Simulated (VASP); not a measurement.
Set up this calculation in VASP 6.6.1, as the native input.

- Task: single point
- Functional: PBE
- Potentials or basis: VASP PAW PBE potentials, release 64 (Be, Te, Se)
- Cutoff: 600 eV
- k mesh: 3 × 3 × 2
- Occupations: gaussian, width 0.15 eV
- Spin: no spin polarisation
- Dipole correction: no
- Further INCAR settings: ALGO = Normal; EDIFF = 1e-06; NBANDS = 21

The structure of Be3Te2Se lies in POSCAR:

```
Be3Te2Se
1.0
    5.5169829434     -0.0000000029      0.0000000000
   -2.7584914691      4.7778473827      0.0000000000
    0.0000000000      0.0000000000      5.9140608374
Be Te Se
3 2 1
Direct
    0.5000000000      0.5000000000      0.0000000000
    0.5000000000      0.0000000000      0.0000000000
    0.0000000000      0.5000000000      0.0000000000
    0.3333333333      0.6666666667      0.2845359600
    0.6666666667      0.3333333333      0.7154640400
    0.0000000000      0.0000000000      0.5000000000
```

The cell was generated, and may not be a known phase.

These files were run (other wordings do the same):

INCAR

```
PREC = Accurate
ENCUT = 600
EDIFF = 1E-6
ISMEAR = 0
SIGMA = 0.15
LREAL = F
LASPH = T
NELM = 120
ALGO = Normal
ISIF = 2
LWAVE = F
LCHARG = T
GGA = PE
LELF = T
LVHAR = T
NBANDS = 21
GGA_COMPAT = F
```

KPOINTS

```
Automatic mesh
0
Gamma
  3 3 2
```

Potentials or basis: VASP PAW PBE potentials, release 64 (Be, Te, Se).

Command:

```bash
$ cat potpaw_PBE.64/Be/POTCAR potpaw_PBE.64/Te/POTCAR potpaw_PBE.64/Se/POTCAR > POTCAR
$ mpirun -np 1 vasp_std > vasp.out
```

It gave:

```json
{
  "Pressure": "0.4 GPa",
  "Largest force": "0.119 eV/Å",
  "Band gap on the k mesh": "zero (bands 12 and 13 overlap by 0.26 eV)"
}
```

Caveat: the k points lie up to 0.53 Å⁻¹ apart; semilocal functionals underestimate gaps, and a narrow one can read as zero; spin-orbit coupling is left out, which moves the levels of the heavy elements.

Run time: 36 s on 1 thread of Intel Xeon 8481C, with other jobs on the host, peak memory 0.32 GiB.
